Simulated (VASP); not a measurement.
Here is a VASP 6.6.1 calculation.

File POSCAR:

```
TiO
1.0
    2.7421431970      0.0000000000      0.0000000000
   -1.3710715985      2.3747656694      0.0000000000
    0.0000000000      0.0000000000      2.7695039059
Ti O
1 1
Direct
    0.6666666667      0.3333333333      0.0000000000
    0.0000000000      0.0000000000      0.5000000000
```

Contents of INCAR.step1:

```
PREC = Accurate
ENCUT = 520
ISMEAR = 0
SIGMA = 0.1
LREAL = F
LASPH = T
NELM = 60
NBANDS = 16
GGA = PE
ALGO = Normal
EDIFF = 1E-4
LWAVE = T
LCHARG = F
```

The input INCAR.step2:

```
PREC = Accurate
ENCUT = 520
EDIFF = 1E-6
ISMEAR = 0
SIGMA = 0.1
LREAL = F
LASPH = T
NELM = 60
ALGO = Normal
ISIF = 2
LWAVE = F
LCHARG = F
METAGGA = R2SCAN
LMIXTAU = T
NBANDS = 16
ISTART = 1
```

Contents of KPOINTS:

```
regular mesh
0
Gamma
  18 18 14
```

Potentials or basis: VASP PAW PBE potentials, release 64 (Ti_sv, O).

Launch:

```sh
$ cat potpaw_PBE.64/Ti_sv/POTCAR potpaw_PBE.64/O/POTCAR > POTCAR
$ cp INCAR.step1 INCAR
$ mpirun -np 1 vasp_std > vasp.out
$ cp INCAR.step2 INCAR
$ mpirun -np 1 vasp_std > vasp.out
```

Problem. Estimate the pressure.

Solution. 20.2 GPa.

Problem. What does it give for the band gap on the k mesh?

Solution. Zero (bands 9 and 10 overlap by 0.03 eV).

Stress tensor (GPa, compression positive):
```
19.93  0.00  0.00
 0.00 19.93  0.00
 0.00  0.00 20.64
```

Caveat: the cell stands under pressure; the PAW data sets were made with another functional, which shifts forces and pressure a little; semilocal functionals often make such compounds metallic where correlation or magnetic order opens a gap, which also shifts bond lengths.

Time and hardware: the r2SCAN single point behind this (2 atoms in its input) needed 3.2 min (wall time) on one MPI rank of Intel Xeon Platinum 8488C (Sapphire Rapids). The host was shared with other jobs.
